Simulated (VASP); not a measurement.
TiN (TiN (100), 2 layers), 4 atoms in the cell. The cell holds a slab with vacuum, 4 atoms: a = 3.003 Å, b = 3.003 Å, c = 18.124 Å, α = 90.00°, β = 90.00°, γ = 90.00°. 

```yaml
Program: VASP 6.6.1
Task: density of states
Functional: PBE
Potentials_or_basis: VASP PAW PBE potentials, release 64 (Ti_sv, N)
Cutoff: 520 eV
k_mesh: 12 × 12 × 1
Occupations: fermi-dirac, width 0.08 eV
Spin: no spin polarisation
Dipole_correction: yes
k_mesh_for_the_DOS: 18 × 18 × 1
Occupations_for_the_DOS: tetrahedron
Further_INCAR_settings: ALGO = Normal; EDIFF = 1e-06
```

Potentials or basis: VASP PAW PBE potentials, release 64 (Ti_sv, N).

Command:

```sh
$ cat potpaw_PBE.64/Ti_sv/POTCAR potpaw_PBE.64/N/POTCAR > POTCAR
$ cp INCAR.step1 INCAR
$ cp KPOINTS.step1 KPOINTS
$ mpirun -np 1 vasp_std > vasp.out
$ cp INCAR.step2 INCAR
$ cp KPOINTS.step2 KPOINTS
$ mpirun -np 1 vasp_std > vasp.out
```

Hardware: 1 thread of AMD EPYC 9R14 (Zen 4), with other jobs on the host.

Task: How long does it take, and how much memory?

Result: Wall time 3.3 min on 1 thread of AMD EPYC 9R14 (Zen 4), with other jobs on the host, peak memory 0.32 GiB. Counts: k points 55.
